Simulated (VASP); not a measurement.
# V2O5 (cubic X2O5 type) (Pn-3m) in VASP: a series of runs

Runs on V2O5 (cubic X2O5 type). Level: PBE. Tasks: single point.

Program: VASP 6.6.1. These are calculated values, not measurements. Logs are shortened: lines on timing, memory, paths and dates and some standing lists are left out, and cuts for length are marked.

## Step 1: The cell of the first run

The structure is cubic, space group Pn-3m (No. 224). The conventional cell has a = 4.831 Å, b = 4.831 Å, c = 4.831 Å, α = 90.00°, β = 90.00°, γ = 90.00°. V (site symmetry -3m) has 12 O at 2.09 to 2.42 Å within 2.8 Å. O (site symmetry -3m) has 6 O at 2.09 Å and 6 V at 2.42 Å within 2.8 Å. Within 2.8 Å of O (site symmetry -42m) lie 4 V at 2.09 Å and 8 O at 2.09 to 2.42 Å.

## Step 2: Single point, PBE

INCAR

```
PREC = Accurate ; ENCUT = 520
EDIFF = 1E-6 ; ISMEAR = -1
SIGMA = 0.06122561905347299 ; LREAL = False
LASPH = True ; NELM = 60
ALGO = Normal ; ISIF = 2
LWAVE = False ; LCHARG = False
GGA = PE ; NBANDS = 69
```

KPOINTS

```
Automatic mesh
0
Gamma
  8 8 8
```

POSCAR

```
V2O5
1.0
    4.8307424581      0.0000000000      0.0000000000
    0.0000000000      4.8307424581      0.0000000000
    0.0000000000      0.0000000000      4.8307424581
V O
4 10
Direct
    0.0000000000      0.0000000000      0.0000000000
    0.5000000000      0.5000000000      0.0000000000
    0.5000000000      0.0000000000      0.5000000000
    0.0000000000      0.5000000000      0.5000000000
    0.5000000000      0.0000000000      0.0000000000
    0.0000000000      0.5000000000      0.0000000000
    0.0000000000      0.0000000000      0.5000000000
    0.5000000000      0.5000000000      0.5000000000
    0.7500000000      0.7500000000      0.2500000000
    0.7500000000      0.2500000000      0.7500000000
    0.2500000000      0.7500000000      0.7500000000
    0.7500000000      0.2500000000      0.2500000000
    0.2500000000      0.7500000000      0.2500000000
    0.2500000000      0.2500000000      0.7500000000
```

Potentials or basis: VASP PAW PBE potentials, release 64 (V_sv, O).

The run is started by

```bash
$ cat potpaw_PBE.64/V_sv/POTCAR potpaw_PBE.64/O/POTCAR > POTCAR
$ mpirun -np 1 vasp_std > vasp.out
```

OUTCAR:

```text
PREC = Accurate
   ENCUT = 520
   EDIFF = 1E-6
   ISMEAR = -1
   LREAL = False
   LASPH = True
   NELM = 60
   ISIF = 2
   GGA = PE

 ion  position               nearest neighbor table
   1  0.000  0.000  0.000-   9 2.09  10 2.09  11 2.09  12 2.09  13 2.09  14 2.09   5 2.42   6 2.42
                             7 2.42   7 2.42   6 2.42   5 2.42
   2  0.500  0.500  0.000-   9 2.09  10 2.09  11 2.09  12 2.09  13 2.09  14 2.09   5 2.42   6 2.42
                             8 2.42   8 2.42   5 2.42   6 2.42
   3  0.500  0.000  0.500-   9 2.09  10 2.09  11 2.09  12 2.09  13 2.09  14 2.09   5 2.42   7 2.42
                             8 2.42   5 2.42   8 2.42   7 2.42
   4  0.000  0.500  0.500-   9 2.09  10 2.09  11 2.09  12 2.09  13 2.09  14 2.09   6 2.42   7 2.42
                             8 2.42   6 2.42   7 2.42   8 2.42
   5  0.500  0.000  0.000-   1 2.42   2 2.42   3 2.42   3 2.42   2 2.42   1 2.42
   6  0.000  0.500  0.000-   1 2.42   2 2.42   4 2.42   4 2.42   1 2.42   2 2.42
   7  0.000  0.000  0.500-   1 2.42   3 2.42   4 2.42   1 2.42   4 2.42   3 2.42
   8  0.500  0.500  0.500-   2 2.42   3 2.42   4 2.42   2 2.42   3 2.42   4 2.42
   9  0.750  0.750  0.250-   1 2.09   2 2.09   3 2.09   4 2.09
  10  0.750  0.250  0.750-   1 2.09   2 2.09   3 2.09   4 2.09
  11  0.250  0.750  0.750-   1 2.09   2 2.09   3 2.09   4 2.09
  12  0.750  0.250  0.250-   1 2.09   2 2.09   3 2.09   4 2.09
  13  0.250  0.750  0.250-   1 2.09   2 2.09   3 2.09   4 2.09
  14  0.250  0.250  0.750-   1 2.09   2 2.09   3 2.09   4 2.09

  LATTYP: Found a simple cubic cell.
 ALAT       =     4.8307424581

  Lattice vectors:

 A1 = (   4.8307424581,   0.0000000000,   0.0000000000)
 A2 = (   0.0000000000,   4.8307424581,   0.0000000000)
 A3 = (   0.0000000000,   0.0000000000,   4.8307424581)

Analysis of symmetry for initial positions (statically):
=====================================================================
 Subroutine PRICEL returns:
 Original cell was already a primitive cell.

 Routine SETGRP: Setting up the symmetry group for a
 simple cubic supercell.

 Subroutine GETGRP returns: Found 48 space group operations
 (whereof 12 operations were pure point group operations)
 out of a pool of 48 trial point group operations.

The static configuration has the point symmetry D_3d.
 The point group associated with its full space group is O_h .

Analysis of symmetry for dynamics (positions and initial velocities):
=====================================================================
 Subroutine PRICEL returns:
 Original cell was already a primitive cell.

 Routine SETGRP: Setting up the symmetry group for a
 simple cubic supercell.

 Subroutine GETGRP returns: Found 48 space group operations
 (whereof 12 operations were pure point group operations)
 out of a pool of 48 trial point group operations.

The dynamic configuration has the point symmetry D_3d.
 The point group associated with its full space group is O_h .

 Subroutine INISYM returns: Found 48 space group operations
 (whereof 12 operations are pure point group operations),
 and found     1 'primitive' translations

----------------------------------------------------------------------------------------

                                     Primitive cell

  volume of cell :     112.7306

  direct lattice vectors                    reciprocal lattice vectors
     4.830742458  0.000000000  0.000000000     0.207007517  0.000000000  0.000000000
     0.000000000  4.830742458  0.000000000     0.000000000  0.207007517  0.000000000
     0.000000000  0.000000000  4.830742458     0.000000000  0.000000000  0.207007517

  length of vectors
     4.830742458  4.830742458  4.830742458     0.207007517  0.207007517  0.207007517

  position of ions in fractional coordinates (direct lattice)
     0.000000000  0.000000000  0.000000000
     0.500000000  0.500000000  0.000000000
     0.500000000  0.000000000  0.500000000
     0.000000000  0.500000000  0.500000000
     0.500000000  0.000000000  0.000000000
     0.000000000  0.500000000  0.000000000
     0.000000000  0.000000000  0.500000000
     0.500000000  0.500000000  0.500000000
     0.750000000  0.750000000  0.250000000
     0.750000000  0.250000000  0.750000000
     0.250000000  0.750000000  0.750000000
     0.750000000  0.250000000  0.250000000
     0.250000000  0.750000000  0.250000000
     0.250000000  0.250000000  0.750000000

  ion indices of the primitive-cell ions
   primitive index   ion index
                 1           1
                 2           2
                 3           3
                 4           4
                 5           5
                 6           6
                 7           7
                 8           8
                 9           9
                10          10
                11          11
                12          12
                13          13
                14          14

----------------------------------------------------------------------------------------

 KPOINTS: Automatic mesh

Automatic generation of k-mesh.
 Grid dimensions read from file:
 generate k-points for:    8    8    8

 Generating k-lattice:

  Cartesian coordinates                     Fractional coordinates (reciprocal lattice)
     0.025875940  0.000000000  0.000000000     0.125000000  0.000000000  0.000000000
     0.000000000  0.025875940  0.000000000     0.000000000  0.125000000  0.000000000
     0.000000000  0.000000000  0.025875940     0.000000000  0.000000000  0.125000000

  Length of vectors
     0.025875940  0.025875940  0.025875940

  Shift w.r.t. Gamma in fractional coordinates (k-lattice)
     0.000000000  0.000000000  0.000000000

 Subroutine IBZKPT returns following result:
 ===========================================

 Found     35 irreducible k-points:

 Following reciprocal coordinates:
            Coordinates               Weight
  0.000000  0.000000  0.000000      1.000000
  0.125000  0.000000  0.000000      6.000000
  0.250000  0.000000  0.000000      6.000000
  0.375000  0.000000  0.000000      6.000000
  0.500000  0.000000  0.000000      3.000000
  0.125000  0.125000  0.000000     12.000000
[... 16 lines left out ...]
  0.375000  0.375000  0.125000     24.000000
  0.500000  0.375000  0.125000     24.000000
 [... further k-points ...]
   k-points           NKPTS =     35   k-points in BZ     NKDIM =     35   number of bands    NBANDS=     69
   number of dos      NEDOS =    301   number of ions     NIONS =     14
   total plane-waves  NPLWV =  46656
   dimension x,y,z NGX =    36 NGY =   36 NGZ =   36
   dimension x,y,z NGXF=    72 NGYF=   72 NGZF=   72
   ions per type =               4  10
   NGX,Y,Z   is equivalent  to a cutoff of  12.39, 12.39, 12.39 a.u.
   NGXF,Y,Z  is equivalent  to a cutoff of  24.78, 24.78, 24.78 a.u.
 SYSTEM =  unknown system
   PREC   = accura    normal or accurate (medium, high low for compatibility)
   ISTART =      0    job   : 0-new  1-cont  2-samecut
   ICHARG =      2    charge: 1-file 2-atom 10-const
   ISPIN  =      1    spin polarized calculation?
   LNONCOLLINEAR =      F non collinear calculations
   LSORBIT =      F    spin-orbit coupling
   LASPH  =      T    aspherical Exc in radial PAW
   ENCUT  =  520.0 eV  38.22 Ry    6.18 a.u.   8.98  8.98  8.98*2*pi/ulx,y,z
   NELM   =     60;   NELMIN=  2; NELMDL= -5     # of ELM steps
   EDIFF  = 0.1E-05   stopping-criterion for ELM
   LREAL  =      F    real-space projection
   EDIFFG = 0.1E-04   stopping-criterion for IOM
   NSW    =      0    number of steps for IOM
   IBRION =     -1    ionic relax: 0-MD 1-quasi-New 2-CG
   NFREE  =      0    steps in history (QN), initial steepest desc. (CG)
   ISIF   =      2    stress and relaxation
   ISYM   =      2    0-nonsym 1-usesym 2-fastsym
   POTIM  = 0.5000    time-step for ionic-motion
   TEBEG  =    0.0;   TEEND  =   0.0 temperature during run
   PSTRESS=    0.0 pullay stress
   NELECT =     112.0000    total number of electrons
   NUPDOWN=      -1.0000    fix difference up-down
   EMIN   =  10.00;   EMAX   =-10.00  energy-range for DOS
   EFERMI =   0.00;   METHOD = LEGACY
   ISMEAR =    -1;   SIGMA  =   0.06  broadening in eV -4-tet -1-fermi 0-gaus
   EFERMI_NEDOS =   21; number of points for ismear=-14 and -15
   IALGO  =     38    algorithm
   IMIX   =      4    mixing-type and parameters
     AMIX     =   0.40;   BMIX     =  1.00
     AMIX_MAG =   1.60;   BMIX_MAG =  1.00
  volume/ion in A,a.u.               =       8.05        54.34
  Fermi-wavevector in a.u.,A,eV,Ry     =   1.633554  3.086970 36.307150  2.668500
  Thomas-Fermi vector in A             =   2.725340
   LORBIT       =      0    0 simple, 1 ext, 2 COOP (PROOUT), +10 PAW based schemes
   GGA     = PE    functional components
   LHFCALC =     F    Hartree Fock is set to
   AEXX    =    0.0000 exact exchange contribution
   IVDW    =     0    specifies the selected vdW correction
   LEPSILON=     F    determine dielectric tensor
   LRPA    =     F    only Hartree local field effects (RPA)
 non-spin polarized calculation
  energy-cutoff  :      520.00
  volume of cell :      112.73
 maximum number of plane-waves:      3060
 NGX is ok and might be reduce to    36
   NGX = 17   NGY = 17   NGZ = 17

 number of electron     111.9999892 magnetization

 Free energy of the ion-electron system (eV)
  ---------------------------------------------------
  ext. energy  EPLUGINS =         0.00000000
  ---------------------------------------------------
  free energy    TOTEN  =       -91.93569485 eV

  energy without entropy =      -91.81816007  energy(sigma->0) =      -91.87692746

 E-fermi :   8.1955     XC(G=0): -13.1348

 val. band max:        8.1892860765   @ k =   0.3750   0.1250   0.0000
 cond. band min:       8.1974800248   @ k =   0.3750   0.2500   0.1250
 fundamental gap:      0.0081939483
 Fermi energy:         8.1955209743

 k-point     1 :       0.0000    0.0000    0.0000
  band No.  band energies     occupation
      1     -57.1848      2.00000
      2     -57.1723      2.00000
      3     -57.1723      2.00000
      4     -57.1723      2.00000
      5     -31.0536      2.00000
      6     -31.0536      2.00000
[... 60 lines left out ...]
     67       9.3278      0.00000
     68       9.3278      0.00000

 k-point     2 :       0.1250    0.0000    0.0000
  band No.  band energies     occupation
      1     -57.1843      2.00000
      2     -57.1728      2.00000
      3     -57.1724      2.00000
      4     -57.1724      2.00000
      5     -31.0505      2.00000
      6     -31.0497      2.00000
[... 60 lines left out ...]
     67       9.3284      0.00000
     68       9.4440      0.00000

 k-point     3 :       0.2500    0.0000    0.0000
  band No.  band energies     occupation
      1     -57.1829      2.00000
      2     -57.1742      2.00000
      3     -57.1723      2.00000
      4     -57.1723      2.00000
      5     -31.0413      2.00000
      6     -31.0382      2.00000
[... 1480 lines left out ...]
     67       9.8489      0.00000
     68       9.9233      0.00000

 k-point    24 :       0.5000    0.3750    0.1250
  band No.  band energies     occupation
      1     -57.1766      2.00000
      2     -57.1765      2.00000
      3     -57.1744      2.00000
      4     -57.1742      2.00000
      5     -31.0266      2.00000
      6     -31.0240      2.00000
[... 60 lines left out ...]
     67       9.9829      0.00000
     68       9.9983      0.00000

 [... further k-points ...]

 [bands above 68 left out]

------------------------ aborting loop because EDIFF is reached ----------------------------------------

  FORCE on cell =-STRESS in cart. coord.  units (eV):
  Direction    XX          YY          ZZ          XY          YZ          ZX
  --------------------------------------------------------------------------------------
  -------------------------------------------------------------------------------------
  Total       11.9179059     11.9179059     11.9179059     -0.0000000     -0.0000000     -0.0000000
  in kB      169.3826342    169.3826342    169.3826342     -0.0000000     -0.0000000     -0.0000000
  external PRESSURE =     169.3826342 kB  Pullay stress =       0.0000000 kB

 VOLUME and BASIS-vectors are now :
 -----------------------------------------------------------------------------
  energy-cutoff  :      520.00
  volume of cell :      112.73
      direct lattice vectors                 reciprocal lattice vectors
     4.830742458  0.000000000  0.000000000     0.207007517  0.000000000  0.000000000
     0.000000000  4.830742458  0.000000000     0.000000000  0.207007517  0.000000000
     0.000000000  0.000000000  4.830742458     0.000000000  0.000000000  0.207007517

 POSITION                                       TOTAL-FORCE (eV/Angst)
 -----------------------------------------------------------------------------------
      0.00000      0.00000      0.00000        -0.000000     -0.000000      0.000000
      2.41537      2.41537      0.00000        -0.000000     -0.000000      0.000000
      2.41537      0.00000      2.41537        -0.000000     -0.000000      0.000000
      0.00000      2.41537      2.41537        -0.000000     -0.000000      0.000000
      2.41537      0.00000      0.00000        -0.000000     -0.000000      0.000000
      0.00000      2.41537      0.00000        -0.000000     -0.000000      0.000000
      0.00000      0.00000      2.41537        -0.000000     -0.000000      0.000000
      2.41537      2.41537      2.41537        -0.000000     -0.000000      0.000000
      3.62306      3.62306      1.20769        -0.000000     -0.000000      0.000000
      3.62306      1.20769      3.62306         0.000000      0.000000     -0.000000
      1.20769      3.62306      3.62306         0.000000      0.000000      0.000000
      3.62306      1.20769      1.20769        -0.000000      0.000000      0.000000
      1.20769      3.62306      1.20769        -0.000000      0.000000     -0.000000
      1.20769      1.20769      3.62306         0.000000     -0.000000      0.000000
 -----------------------------------------------------------------------------------
    total drift:                                0.000000      0.000000      0.000000

  FREE ENERGIE OF THE ION-ELECTRON SYSTEM (eV)
  ---------------------------------------------------
  free  energy   TOTEN  =       -91.9356948452 eV

  energy  without entropy=      -91.8181600723  energy(sigma->0) =      -91.87692746
```

Wall time 3.3 min (1 thread of AMD EPYC 9R45 (Zen 5), shared host); peak memory 0.3 GiB.

What came out:

```
Free energy            : -91.9357 eV
Pressure               : 16.9 GPa
Band gap on the k mesh : zero (bands 56 and 57 overlap by 0.60 eV)
```

Levels at points of the mesh, in eV from the Fermi level:
| k point | band 54 | band 55 | band 56 | band 57 | band 58 | band 59 |
| --- | --- | --- | --- | --- | --- | --- |
| (0.00, 0.00, 0.00) | 0.33 | 0.33 | 0.33 | 0.34 | 0.34 | 0.34 |
| (0.50, 0.00, 0.00) | -0.90 | -0.61 | -0.61 | -0.23 | -0.23 | 0.07 |
| (0.50, 0.50, 0.00) | -0.05 | 0.05 | 0.05 | 0.30 | 0.30 | 0.44 |
| (0.50, 0.50, 0.50) | -0.79 | -0.79 | -0.79 | 1.12 | 1.12 | 1.12 |

Caveat: the cell stands under pressure; the run has no spin polarisation; semilocal functionals often make such compounds metallic where correlation or magnetic order opens a gap, which also shifts bond lengths. With open d or f shells a metallic result of PBE can be an artefact of self-interaction; +U or a hybrid may open a gap.

## Step 3: Single point, PBE

INCAR

```
SYSTEM = V2O5
  PREC = Accurate
  ENCUT = 520
  EDIFF = 1E-7
  ISMEAR = -1
  SIGMA = 0.06122561905347299
  LREAL = .False.
  LASPH = .True.
  NELM = 100
  ALGO = Normal
  ISIF = 2
  LWAVE = .False.
  LCHARG = .False.
  GGA = PE
  NBANDS = 69
```

KPOINTS

```
Automatic mesh
0
Gamma
  8 8 8
  0 0 0
```

POSCAR is that of step 2.

Potentials or basis: VASP PAW PBE potentials, release 64 (V_sv, O).

The run is started by

```bash
$ cat potpaw_PBE.64/V_sv/POTCAR potpaw_PBE.64/O/POTCAR > POTCAR
$ mpirun -np 1 vasp_std > vasp.out
```

Run time: 3.1 min. Hardware: 1 thread of AMD EPYC 9R45 (Zen 5), shared host; peak memory 0.3 GiB.

The run converged. Its results:

```yaml
Free_energy: -91.9357 eV
Pressure: 16.9 GPa
Band_gap_on_the_k_mesh: zero (bands 56 and 57 overlap by 0.60 eV)
```

Levels at points of the mesh, in eV from the Fermi level:
| k point | band 52 | band 53 | band 54 | band 55 | band 56 | band 57 | band 58 | band 59 | band 60 | band 61 |
| --- | --- | --- | --- | --- | --- | --- | --- | --- | --- | --- |
| (0.00, 0.00, 0.00) | -0.20 | -0.20 | 0.33 | 0.33 | 0.33 | 0.34 | 0.34 | 0.34 | 0.35 | 0.35 |
| (0.50, 0.00, 0.00) | -1.21 | -0.90 | -0.90 | -0.61 | -0.61 | -0.23 | -0.23 | 0.07 | 0.07 | 0.87 |
| (0.50, 0.50, 0.00) | -0.29 | -0.05 | -0.05 | 0.05 | 0.05 | 0.30 | 0.30 | 0.44 | 0.44 | 1.45 |
| (0.50, 0.50, 0.50) | -1.75 | -1.21 | -0.79 | -0.79 | -0.79 | 1.12 | 1.12 | 1.12 | 1.20 | 1.82 |

Caveat: the cell stands under pressure; the run has no spin polarisation; semilocal functionals often make such compounds metallic where correlation or magnetic order opens a gap, which also shifts bond lengths. With open d or f shells a metallic result of PBE can be an artefact of self-interaction; +U or a hybrid may open a gap.

## Step 4: Single point, PBE

This run uses another cell than the first one, of 8.57 Å³/atom.

INCAR

```
SYSTEM = V2O5
ALGO = Normal
EDIFF = 1E-6
ENCUT = 520
GGA = PE
ISIF = 2
ISMEAR = -1
LASPH = .TRUE.
LCHARG = .FALSE.
LREAL = .FALSE.
LWAVE = .FALSE.
NBANDS = 69
NELM = 60
PREC = Accurate
SIGMA = 0.06122561905347299
```

KPOINTS

```
k-points
0
G
  11 11 11
  0 0 0
```

POSCAR, as its differences from that of step 3:

```diff
@@ -2,5 +2,5 @@
 1.0
-    4.8307424581      0.0000000000      0.0000000000
-    0.0000000000      4.8307424581      0.0000000000
-    0.0000000000      0.0000000000      4.8307424581
+    4.9314117617      0.0000000000      0.0000000000
+    0.0000000000      4.9314117617      0.0000000000
+    0.0000000000      0.0000000000      4.9314117617
 V O
```

The run is started by

```bash
$ cat potpaw_PBE.64/V_sv/POTCAR potpaw_PBE.64/O/POTCAR > POTCAR
$ mpirun -np 1 vasp_std > vasp.out
```

It took 12 min on 1 thread of Intel Xeon 8259CL, shared host; peak memory 0.44 GiB.

It converged, with:

| Item | Value |
| --- | --- |
| Free energy | -92.3226 eV |
| Pressure | 0.5 GPa |
| Band gap on the k mesh | zero (bands 56 and 57 overlap by 0.60 eV) |

Levels at points of the mesh, in eV from the Fermi level:
```csv
k point,band 54,band 55,band 56,band 57,band 58,band 59
"(0.00, 0.00, 0.00)",0.29,0.29,0.29,0.30,0.30,0.30
```

Caveat: the run has no spin polarisation; semilocal functionals often make such compounds metallic where correlation or magnetic order opens a gap, which also shifts bond lengths. With open d or f shells a metallic result of PBE can be an artefact of self-interaction; +U or a hybrid may open a gap.

(Continued in part 2 of 2.)
